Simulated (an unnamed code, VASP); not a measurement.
# Two plane-wave programs on RbOs3

```
Rb Os
1.0
     5.05351    0.00000    0.00000
     0.00000    3.71237    0.00000
     0.00000    0.00000    6.32274
Rb Os
1 3
Direct
  0.00000 0.00000 0.12059
  0.23340 0.50000 0.64068
  0.76660 0.50000 0.64068
  0.50000 0.00000 0.51359
```

Alike in both runs: functional PBE; k mesh 4 × 4 × 4; occupations gaussian, width 0.1 eV; no spin polarisation.

The unnamed code relaxed the structure, and its values are those at the end. VASP's run is a single point on that final structure, the one shown.

|  | VASP | unnamed code |
| --- | --- | --- |
| version | VASP 6.6.1 | unnamed code |
| potentials or method | VASP PAW PBE potentials, release 64 (Rb_sv, Os) | scalar-relativistic, plane waves, PAW |
| plane-wave cutoff (eV) | 520 | 420 |
| valence electrons in the cell | 33 | 57 |

The unnamed code gave:

```
gap on the k mesh at the Fermi level (eV) : none
pressure (GPa)                            : 0.0
rms of the force components (eV/Å)        : 0.008
```

**Question.** Which values does VASP return?

**Answer.** gap on the k mesh at the Fermi level (eV): none; pressure (GPa): -0.4; rms of the force components (eV/Å): 0.033.

A gap of «none» marks a metal or a gap that the smearing closes. VASP's potentials hold 33 valence electrons a cell and the unnamed code's 57, so a difference there can come from the potentials and not from the codes.

The k mesh is coarse, so the values compare programs but aren't converged. Neither program's run includes spin-orbit coupling.

How long it took:

|  | unnamed code | VASP |
| --- | --- | --- |
| wall time | 66 s | not given |
| run on | 1 thread | 1 core |
| processor | Intel Xeon 6975P-C (Granite Rapids) | AMD EPYC 7R13 (Zen 3) |
| launch command | `dft run input.yaml --threads 1 --pin off --max-ram 2560MiB --backend cpu --events-out ev --progress --plain --runs-dir out` | `mpirun -np 1 vasp_std > vasp.out` |

Each run was timed once on a host shared with other jobs, which can slow it. The unnamed code's time covers its whole relaxation, of 16 steps. The unnamed code was a development build.
